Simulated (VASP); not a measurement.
Wanted: the native input for a VASP 6.6.1 run.

- Task: single point
- Functional: PBE
- Potentials or basis: VASP PAW PBE potentials, release 64 (Na_pv, Os)
- Cutoff: 600 eV
- k mesh: 6 × 6 × 2
- Occupations: gaussian, width 0.1 eV
- Spin: collinear spin
- Starting moments: [0.0, 1.0, 1.0] μB
- Dipole correction: no
- Further INCAR settings: ALGO = Normal; EDIFF = 1e-06; NBANDS = 22

The structure of NaOs2 lies in POSCAR:

```
NaOs2
1.0
    2.7571619154      0.0000000000      0.0000000000
   -1.3785809577      2.3877722610      0.0000000000
    0.0000000000      0.0000000000      7.5864470810
Na Os
1 2
Direct
    0.0000000000      0.0000000000      0.5000000000
    0.3333333333      0.6666666667      0.8645955836
    0.6666666667      0.3333333333      0.1354044164
```

The cell was generated, and may not be a known phase.

These files were run (other wordings do the same):

INCAR

```
SYSTEM = NaOs2
  PREC = Accurate
  ENCUT = 600
  EDIFF = 1E-6
  ISMEAR = 0
  SIGMA = 0.1
  LREAL = .False.
  LASPH = .True.
  NELM = 200
  ALGO = Normal
  ISIF = 2
  LWAVE = .False.
  LCHARG = .False.
  ISPIN = 2
  MAGMOM = 0 1 1
  LORBIT = 11
  LMAXMIX = 4
  GGA = PE
  NBANDS = 22
  GGA_COMPAT = .False.
```

KPOINTS

```
Automatic mesh
0
Gamma
  6 6 2
  0 0 0
```

Potentials or basis: VASP PAW PBE potentials, release 64 (Na_pv, Os).

Launch:

```console
$ cat potpaw_PBE.64/Na_pv/POTCAR potpaw_PBE.64/Os/POTCAR > POTCAR
$ mpirun -np 1 vasp_std > vasp.out
```

It gave:

```
Pressure                                              : -0.1 GPa
Largest force                                         : 0.103 eV/Å
Net moment                                            : 0.00 μB per cell
Valence electrons inside the program's atomic spheres : Na 6.14; Os 7.26
```

Caveat: the k points lie up to 0.44 Å⁻¹ apart.

Run time: 34 s on 1 thread of Intel Xeon 8481C (shared host), peak memory 0.22 GiB.
